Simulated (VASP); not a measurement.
# ScAl3As4 (P-43m) in VASP: notebook

Runs on ScAl3As4. Level: PBE. Tasks: relaxation of cell and atoms, single point.

All numbers are computed with VASP 6.6.1; they aren't measurements. Logs are shortened: lines on timing, memory, paths and dates and some standing lists are left out, and cuts for length are marked.

## (1) The cell of the first run

Symmetry: P-43m, No. 215, cubic system. Conventional cell: a = 5.985 Å, b = 5.985 Å, c = 5.985 Å, α = 90.00°, β = 90.00°, γ = 90.00°. Sc (site symmetry -43m) has 4 As at 2.17 Å and 6 Al at 2.99 Å within 3.0 Å. Al (site symmetry -42m) has 4 As at 2.48 Å and 2 Sc at 2.99 Å within 3.3 Å. As (site symmetry 3m) has 1 Sc at 2.17 Å and 3 Al at 2.48 Å within 2.9 Å.

The cell was generated, and may not be a known phase.

## (2) Relaxation of cell and atoms, PBE

File INCAR:

```
PREC     = Accurate       # precision mode
ENCUT    = 500            # plane-wave cutoff, eV
EDIFF    = 1E-7           # SCF threshold, eV
ISMEAR   = 0              # smearing method
SIGMA    = 0.2            # smearing width, eV
LREAL    = False          # projectors in reciprocal space
LASPH    = True           # aspherical terms in the spheres
NELM     = 120            # most SCF steps
ALGO     = Normal         # electronic algorithm
ISIF     = 3              # what is computed and relaxed
LWAVE    = False          # write WAVECAR
LCHARG   = False          # write CHGCAR
GGA      = PE             # functional
IBRION   = 2              # ionic algorithm
NSW      = 36             # ionic steps
EDIFFG   = -0.08          # ionic threshold
GGA_COMPAT= False        
NELMIN   = 4
```

File KPOINTS:

```
regular mesh
0
Gamma
  3 3 3
```

File POSCAR:

```
ScAl3As4
1.0
    5.9850574700      0.0000000000      0.0000000000
    0.0000000000      5.9850574700      0.0000000000
    0.0000000000      0.0000000000      5.9850574700
Sc Al As
1 3 4
Direct
    0.0000000000      0.0000000000      0.0000000000
    0.0000000000      0.0000000000      0.5000000000
    0.0000000000      0.5000000000      0.0000000000
    0.5000000000      0.0000000000      0.0000000000
    0.2090020000      0.2090020000      0.2090020000
    0.2090020000      0.7909980000      0.7909980000
    0.7909980000      0.2090020000      0.7909980000
    0.7909980000      0.7909980000      0.2090020000
```

Potentials or basis: VASP PAW PBE potentials, release 64 (Sc_sv, Al, As).

Started as:

```
$ cat potpaw_PBE.64/Sc_sv/POTCAR potpaw_PBE.64/Al/POTCAR potpaw_PBE.64/As/POTCAR > POTCAR
$ mpirun -np 1 vasp_std > vasp.out
```

OUTCAR:

```text
PREC = Accurate
   ENCUT = 500
   EDIFF = 1E-7
   ISMEAR = 0
   LREAL = False
   LASPH = True
   NELM = 120
   ISIF = 3
   GGA = PE
   IBRION = 2
   NSW = 36
   EDIFFG = -0.08
   NELMIN = 4

 ion  position               nearest neighbor table
   1  0.000  0.000  0.000-   5 2.17   6 2.17   7 2.17   8 2.17   3 2.99   4 2.99   2 2.99   2 2.99
                             3 2.99   4 2.99
   2  0.000  0.000  0.500-   5 2.48   6 2.48   7 2.48   8 2.48   1 2.99   1 2.99
   3  0.000  0.500  0.000-   5 2.48   6 2.48   7 2.48   8 2.48   1 2.99   1 2.99
   4  0.500  0.000  0.000-   5 2.48   6 2.48   7 2.48   8 2.48   1 2.99   1 2.99
   5  0.209  0.209  0.209-   1 2.17   2 2.48   3 2.48   4 2.48
   6  0.209  0.791  0.791-   1 2.17   2 2.48   3 2.48   4 2.48
   7  0.791  0.209  0.791-   1 2.17   2 2.48   3 2.48   4 2.48
   8  0.791  0.791  0.209-   1 2.17   2 2.48   3 2.48   4 2.48

  LATTYP: Found a simple cubic cell.
 ALAT       =     5.9850574700

  Lattice vectors:

 A1 = (   5.9850574700,   0.0000000000,   0.0000000000)
 A2 = (   0.0000000000,   5.9850574700,   0.0000000000)
 A3 = (   0.0000000000,   0.0000000000,   5.9850574700)

Analysis of symmetry for initial positions (statically):
=====================================================================
 Subroutine PRICEL returns:
 Original cell was already a primitive cell.

 Routine SETGRP: Setting up the symmetry group for a
 simple cubic supercell.

 Subroutine GETGRP returns: Found 24 space group operations
 (whereof 24 operations were pure point group operations)
 out of a pool of 48 trial point group operations.

The static configuration has the point symmetry T_d .

Analysis of symmetry for dynamics (positions and initial velocities):
=====================================================================
 Subroutine PRICEL returns:
 Original cell was already a primitive cell.

 Routine SETGRP: Setting up the symmetry group for a
 simple cubic supercell.

 Subroutine GETGRP returns: Found 24 space group operations
 (whereof 24 operations were pure point group operations)
 out of a pool of 48 trial point group operations.

The dynamic configuration has the point symmetry T_d .

 Subroutine INISYM returns: Found 24 space group operations
 (whereof 24 operations are pure point group operations),
 and found     1 'primitive' translations

----------------------------------------------------------------------------------------

                                     Primitive cell

  volume of cell :     214.3902

  direct lattice vectors                    reciprocal lattice vectors
     5.985057470  0.000000000  0.000000000     0.167082773  0.000000000  0.000000000
     0.000000000  5.985057470  0.000000000     0.000000000  0.167082773  0.000000000
     0.000000000  0.000000000  5.985057470     0.000000000  0.000000000  0.167082773

  length of vectors
     5.985057470  5.985057470  5.985057470     0.167082773  0.167082773  0.167082773

  position of ions in fractional coordinates (direct lattice)
     0.000000000  0.000000000  0.000000000
     0.000000000  0.000000000  0.500000000
     0.000000000  0.500000000  0.000000000
     0.500000000  0.000000000  0.000000000
     0.209002000  0.209002000  0.209002000
     0.209002000  0.790998000  0.790998000
     0.790998000  0.209002000  0.790998000
     0.790998000  0.790998000  0.209002000

  ion indices of the primitive-cell ions
   primitive index   ion index
                 1           1
                 2           2
                 3           3
                 4           4
                 5           5
                 6           6
                 7           7
                 8           8

----------------------------------------------------------------------------------------

 KPOINTS: regular mesh

Automatic generation of k-mesh.
 Grid dimensions read from file:
 generate k-points for:    3    3    3

 Generating k-lattice:

  Cartesian coordinates                     Fractional coordinates (reciprocal lattice)
     0.055694258  0.000000000  0.000000000     0.333333333  0.000000000  0.000000000
     0.000000000  0.055694258  0.000000000     0.000000000  0.333333333  0.000000000
     0.000000000  0.000000000  0.055694258     0.000000000  0.000000000  0.333333333

  Length of vectors
     0.055694258  0.055694258  0.055694258

  Shift w.r.t. Gamma in fractional coordinates (k-lattice)
     0.000000000  0.000000000  0.000000000

 Subroutine IBZKPT returns following result:
 ===========================================

 Found      4 irreducible k-points:

 Following reciprocal coordinates:
            Coordinates               Weight
  0.000000  0.000000  0.000000      1.000000
  0.333333  0.000000  0.000000      6.000000
  0.333333  0.333333  0.000000     12.000000
  0.333333  0.333333  0.333333      8.000000
   k-points           NKPTS =      4   k-points in BZ     NKDIM =      4   number of bands    NBANDS=     25
   number of dos      NEDOS =    301   number of ions     NIONS =      8
   total plane-waves  NPLWV = 110592
   dimension x,y,z NGX =    48 NGY =   48 NGZ =   48
   dimension x,y,z NGXF=    96 NGYF=   96 NGZF=   96
   ions per type =               1   3   4
   NGX,Y,Z   is equivalent  to a cutoff of  13.33, 13.33, 13.33 a.u.
   NGXF,Y,Z  is equivalent  to a cutoff of  26.67, 26.67, 26.67 a.u.
 SYSTEM =  unknown system
   PREC   = accura    normal or accurate (medium, high low for compatibility)
   ISTART =      0    job   : 0-new  1-cont  2-samecut
   ICHARG =      2    charge: 1-file 2-atom 10-const
   ISPIN  =      1    spin polarized calculation?
   LNONCOLLINEAR =      F non collinear calculations
   LSORBIT =      F    spin-orbit coupling
   LASPH  =      T    aspherical Exc in radial PAW
   ENCUT  =  500.0 eV  36.75 Ry    6.06 a.u.  10.91 10.91 10.91*2*pi/ulx,y,z
   NELM   =    120;   NELMIN=  4; NELMDL= -5     # of ELM steps
   EDIFF  = 0.1E-06   stopping-criterion for ELM
   LREAL  =      F    real-space projection
   EDIFFG = -.8E-01   stopping-criterion for IOM
   NSW    =     36    number of steps for IOM
   IBRION =      2    ionic relax: 0-MD 1-quasi-New 2-CG
   NFREE  =      1    steps in history (QN), initial steepest desc. (CG)
   ISIF   =      3    stress and relaxation
   ISYM   =      2    0-nonsym 1-usesym 2-fastsym
   POTIM  = 0.5000    time-step for ionic-motion
   TEBEG  =    0.0;   TEEND  =   0.0 temperature during run
   PSTRESS=    0.0 pullay stress
   NELECT =      40.0000    total number of electrons
   NUPDOWN=      -1.0000    fix difference up-down
   EMIN   =  10.00;   EMAX   =-10.00  energy-range for DOS
   EFERMI =   0.00;   METHOD = LEGACY
   ISMEAR =     0;   SIGMA  =   0.20  broadening in eV -4-tet -1-fermi 0-gaus
   EFERMI_NEDOS =   21; number of points for ismear=-14 and -15
   IALGO  =     38    algorithm
   IMIX   =      4    mixing-type and parameters
     AMIX     =   0.40;   BMIX     =  1.00
     AMIX_MAG =   1.60;   BMIX_MAG =  1.00
  volume/ion in A,a.u.               =      26.80       180.85
  Fermi-wavevector in a.u.,A,eV,Ry     =   0.935463  1.767768 11.906330  0.875091
  Thomas-Fermi vector in A             =   2.062373
   LORBIT       =      0    0 simple, 1 ext, 2 COOP (PROOUT), +10 PAW based schemes
   GGA     = PE    functional components
   LHFCALC =     F    Hartree Fock is set to
   AEXX    =    0.0000 exact exchange contribution
   IVDW    =     0    specifies the selected vdW correction
   LEPSILON=     F    determine dielectric tensor
   LRPA    =     F    only Hartree local field effects (RPA)
 conjugate gradient relaxation of ions
 non-spin polarized calculation
 Gauss-broadening in eV      SIGMA  =   0.20
  energy-cutoff  :      500.00
  volume of cell :      214.39
 maximum number of plane-waves:      5454
 NGX is ok and might be reduce to    48

--------------------------------------- Ionic step        1  -------------------------------------------

 number of electron      39.9999999 magnetization

 Free energy of the ion-electron system (eV)
  ---------------------------------------------------
  ext. energy  EPLUGINS =         0.00000000
  ---------------------------------------------------
  free energy    TOTEN  =       -33.22151769 eV

  energy without entropy =      -33.22141147  energy(sigma->0) =      -33.22146458

------------------------ aborting loop because EDIFF is reached ----------------------------------------

  FORCE on cell =-STRESS in cart. coord.  units (eV):
  Direction    XX          YY          ZZ          XY          YZ          ZX
  --------------------------------------------------------------------------------------
  -------------------------------------------------------------------------------------
  Total       19.8087221     19.8087221     19.8087221     -0.0000000     -0.0000000      0.0000000
  in kB      148.0342021    148.0342021    148.0342021     -0.0000000     -0.0000000      0.0000000
  external PRESSURE =     148.0342021 kB  Pullay stress =       0.0000000 kB
[... 321 lines left out ...]
  energy  without entropy=      -39.5769418508  energy(sigma->0) =      -39.57694195

--------------------------------------- Ionic step        9  -------------------------------------------

 number of electron      39.9999994 magnetization

 Free energy of the ion-electron system (eV)
  ---------------------------------------------------
  ext. energy  EPLUGINS =         0.00000000
  ---------------------------------------------------
  free energy    TOTEN  =       -39.61501474 eV

  energy without entropy =      -39.61501471  energy(sigma->0) =      -39.61501473

 E-fermi :   3.3089     XC(G=0):  -8.7319

 val. band max:        2.5355503195   @ k =   0.3333   0.3333   0.0000
 cond. band min:       4.0464378772   @ k =   0.0000   0.0000   0.0000
 fundamental gap:      1.5108875577
 Fermi energy:         3.3089280198

 k-point     1 :       0.0000    0.0000    0.0000
  band No.  band energies     occupation
      1     -45.7047      2.00000
      2     -24.4249      2.00000
      3     -24.4249      2.00000
      4     -24.4249      2.00000
      5      -8.3190      2.00000
      6      -6.7294      2.00000
[... 17 lines left out ...]
     24       4.2514      0.00000
     25       4.5463      0.00000

 k-point     2 :       0.3333    0.0000    0.0000
  band No.  band energies     occupation
      1     -45.7047      2.00000
      2     -24.4256      2.00000
      3     -24.4249      2.00000
      4     -24.4249      2.00000
      5      -8.0326      2.00000
      6      -7.2078      2.00000
[... 17 lines left out ...]
     24       4.8637      0.00000
     25       5.7551      0.00000

 k-point     3 :       0.3333    0.3333    0.0000
  band No.  band energies     occupation
      1     -45.7046      2.00000
      2     -24.4256      2.00000
      3     -24.4256      2.00000
      4     -24.4249      2.00000
      5      -7.7733      2.00000
      6      -7.1382      2.00000
[... 17 lines left out ...]
     24       5.4048      0.00000
     25       5.5485      0.00000

 k-point     4 :       0.3333    0.3333    0.3333
  band No.  band energies     occupation
      1     -45.7046      2.00000
      2     -24.4255      2.00000
      3     -24.4255      2.00000
      4     -24.4255      2.00000
      5      -7.5611      2.00000
      6      -7.1099      2.00000
[... 52 lines left out ...]
  FREE ENERGIE OF THE ION-ELECTRON SYSTEM (eV)
  ---------------------------------------------------
  free  energy   TOTEN  =       -39.6150147422 eV

  energy  without entropy=      -39.6150147103  energy(sigma->0) =      -39.61501473

 reached required accuracy - stopping structural energy minimisation
```

It took 8.6 min on 1 thread of Intel Xeon 8481C, shared host; peak memory 0.34 GiB.

Results:

```yaml
Free_energy: -39.6150 eV
Relaxed_volume: 25.27 Å³/atom
Relaxed_cell: a = 5.869 Å, b = 5.869 Å, c = 5.869 Å, α = 90.00°, β = 90.00°, γ = 90.00°
Space_group_after_relaxing_to_0.1_Å: P-43m (No. 215)
Energy_gained_by_relaxing: 799.2 meV/atom
Ionic_steps: 9
Pressure_after_relaxing: -0.2 GPa
Largest_force_after_relaxing: 0.005 eV/Å
Band_gap_on_the_k_mesh: 1.51 eV (least direct gap 1.62 eV)
```

Forces on the atoms (eV/Å):
```
Sc   0.000  0.000  0.000
Al   0.000  0.000  0.000
Al   0.000  0.000  0.000
Al   0.000  0.000  0.000
As   0.003  0.003  0.003
As   0.003 -0.003 -0.003
As  -0.003  0.003 -0.003
As  -0.003 -0.003  0.003
```

The path:
| step | energy change (eV) | largest force (eV/Å) | pressure (GPa) | volume (Å³) |
| --- | --- | --- | --- | --- |
| 1 | 0.0000 | 8.0550 | 14.80 | 214.39 |
| 2 | -3.0365 | 1.1101 | -8.54 | 300.76 |
| 3 | -4.8515 | 0.9949 | -3.92 | 260.21 |
| 4 | -4.8594 | 1.1361 | -3.57 | 258.45 |
| 5 | -4.8598 | 1.2342 | -3.33 | 257.27 |
| 6 | -5.5156 | 1.1514 | -2.30 | 238.66 |
| 7 | -6.1936 | 1.0525 | 2.84 | 200.36 |
| 8 | -6.3554 | 0.4103 | -1.34 | 203.04 |
| 9 | -6.3935 | 0.0049 | -0.15 | 202.20 |

Final structure:
```cif
data_structure
_symmetry_space_group_name_H-M 'P 1'
_symmetry_Int_Tables_number 1
_cell_length_a 5.8694
_cell_length_b 5.8694
_cell_length_c 5.8694
_cell_angle_alpha 90.000
_cell_angle_beta 90.000
_cell_angle_gamma 90.000
_cell_volume 202.20
loop_
_atom_site_label
_atom_site_type_symbol
_atom_site_fract_x
_atom_site_fract_y
_atom_site_fract_z
_atom_site_occupancy
Sc1 Sc 0.00000 0.00000 0.00000 1
Al1 Al 0.00000 0.00000 0.50000 1
Al2 Al 0.00000 0.50000 0.00000 1
Al3 Al 0.50000 0.00000 0.00000 1
As1 As 0.25985 0.25985 0.25985 1
As2 As 0.25985 0.74015 0.74015 1
As3 As 0.74015 0.25985 0.74015 1
As4 As 0.74015 0.74015 0.25985 1
```

Caveat: an odd mesh through Γ misses points on the zone boundary, where band edges can lie.

## (3) Single point, PBE

This run uses another cell than the first one, of 24.77 Å³/atom.

File INCAR:

```
PREC     = Accurate       # precision mode
ENCUT    = 500            # plane-wave cutoff, eV
EDIFF    = 1E-6           # SCF threshold, eV
ISMEAR   = 0              # smearing method
SIGMA    = 0.1            # smearing width, eV
LREAL    = False          # projectors in reciprocal space
LASPH    = True           # aspherical terms in the spheres
NELM     = 120            # most SCF steps
ALGO     = Normal         # electronic algorithm
ISIF     = 2              # what is computed and relaxed
LWAVE    = False          # write WAVECAR
LCHARG   = False          # write CHGCAR
GGA      = PE             # functional
NBANDS   = 30             # bands
GGA_COMPAT= False
```

File KPOINTS:

```
regular mesh
0
Gamma
  4 4 4
```

File POSCAR:

```
ScAl3As4
1.0
    5.8296890483      0.0000000000      0.0000000000
    0.0000000000      5.8296890483      0.0000000000
    0.0000000000      0.0000000000      5.8296890483
Sc Al As
1 3 4
Direct
    0.0000000000      0.0000000000      0.0000000000
    0.5000000000      0.5000000000      0.0000000000
    0.5000000000      0.0000000000      0.5000000000
    0.0000000000      0.5000000000      0.5000000000
    0.7412216564      0.7412216564      0.2587783436
    0.7412216564      0.2587783436      0.7412216564
    0.2587783436      0.7412216564      0.7412216564
    0.2587783436      0.2587783436      0.2587783436
```

Potentials or basis: VASP PAW PBE potentials, release 64 (Sc_sv, Al, As).

Started as:

```
$ cat potpaw_PBE.64/Sc_sv/POTCAR potpaw_PBE.64/Al/POTCAR potpaw_PBE.64/As/POTCAR > POTCAR
$ mpirun -np 1 vasp_std > vasp.out
```

Run time: 92 s. Hardware: 1 thread of Intel Xeon (Emerald Rapids), shared host; peak memory 0.35 GiB.

It converged, with:

- Free energy: -40.3932 eV
- Pressure: 0.4 GPa
- Band gap on the k mesh: 1.64 eV (least direct gap 1.68 eV)

Forces on the atoms (eV/Å):
```
Sc   0.000  0.000  0.000
Al   0.000  0.000  0.000
Al   0.000  0.000  0.000
Al   0.000  0.000  0.000
As   0.001  0.001 -0.001
As   0.001 -0.001  0.001
As  -0.001  0.001  0.001
As  -0.001 -0.001 -0.001
```

Levels at points of the mesh, in eV from the valence-band top:
```tsv
k point	band 16	band 17	band 18	band 19	band 20	band 21	band 22	band 23	band 24	band 25
(0.00, 0.00, 0.00)	-1.11	-1.11	-0.04	-0.04	-0.04	1.64	1.64	1.92	1.94	1.94
(0.50, 0.00, 0.00)	-1.21	-1.12	-1.12	-0.14	-0.14	2.24	2.74	2.86	2.86	2.94
(0.50, 0.50, 0.00)	-1.17	-0.62	-0.62	-0.10	-0.10	2.40	2.59	2.95	3.30	3.30
(0.50, 0.50, 0.50)	-0.41	-0.41	-0.23	-0.23	-0.23	2.19	2.19	2.19	2.49	2.49
```
